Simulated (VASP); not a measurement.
Write the native input for VASP 6.6.1 that does the following.

| Item | Value |
| --- | --- |
| Task | single point |
| Functional | BLYP |
| Potentials or basis | VASP PAW PBE potentials, release 64 (Cu, O) |
| Cutoff | 520 eV |
| k mesh | 11 × 11 × 11 |
| Occupations | fermi-dirac, width 0.05 eV |
| Spin | no spin polarisation |
| Dipole correction | no |
| Further INCAR settings | ALGO = Normal; EDIFF = 1e-07; NBANDS = 16 |

The structure of CuO lies in POSCAR:

```
CuO
1.0
    0.0000000000      2.0879543312      2.0879543312
    2.0879543312      0.0000000000      2.0879543312
    2.0879543312      2.0879543312      0.0000000000
Cu O
1 1
Direct
    0.0294977200      0.0281008700      0.9080259900
    0.4705022800      0.4718991300      0.5919740100
```

One way to write it, as run:

INCAR

```
SYSTEM = CuO
PREC = Accurate ; ENCUT = 520
EDIFF = 1E-7 ; ISMEAR = -1
SIGMA = 0.05 ; LREAL = .False.
LASPH = .True. ; NELM = 80
ALGO = Normal ; ISIF = 2
LWAVE = .False. ; LCHARG = .False.
GGA = B5 ; ALDAX = 1.0
AGGAX = 1.0 ; AGGAC = 1.0
ALDAC = 0.0 ; NBANDS = 16
```

KPOINTS

```
regular mesh
0
Gamma
  11 11 11
  0 0 0
```

Potentials or basis: VASP PAW PBE potentials, release 64 (Cu, O).

Launch:

```console
$ cat potpaw_PBE.64/Cu/POTCAR potpaw_PBE.64/O/POTCAR > POTCAR
$ mpirun -np 1 vasp_std > vasp.out
```

Results of the run:

The pressure is 38.5 GPa. The largest force is 1.443 eV/Å. The band gap on the k mesh is zero (an odd number of electrons rules out a gap without spin polarisation).

Caveat: the cell stands under pressure; the PAW data sets were made with another functional, which shifts forces and pressure a little; an odd number of electrons without spin polarisation forces a metal; a magnetic or distorted state may lie lower; semilocal functionals often make such compounds metallic where correlation or magnetic order opens a gap, which also shifts bond lengths.

Wall time 2 min on 1 thread of Intel(R) Xeon(R) Platinum 8375C CPU @ 2.90GHz (Ice Lake), on a shared host, peak memory 0.3 GiB.
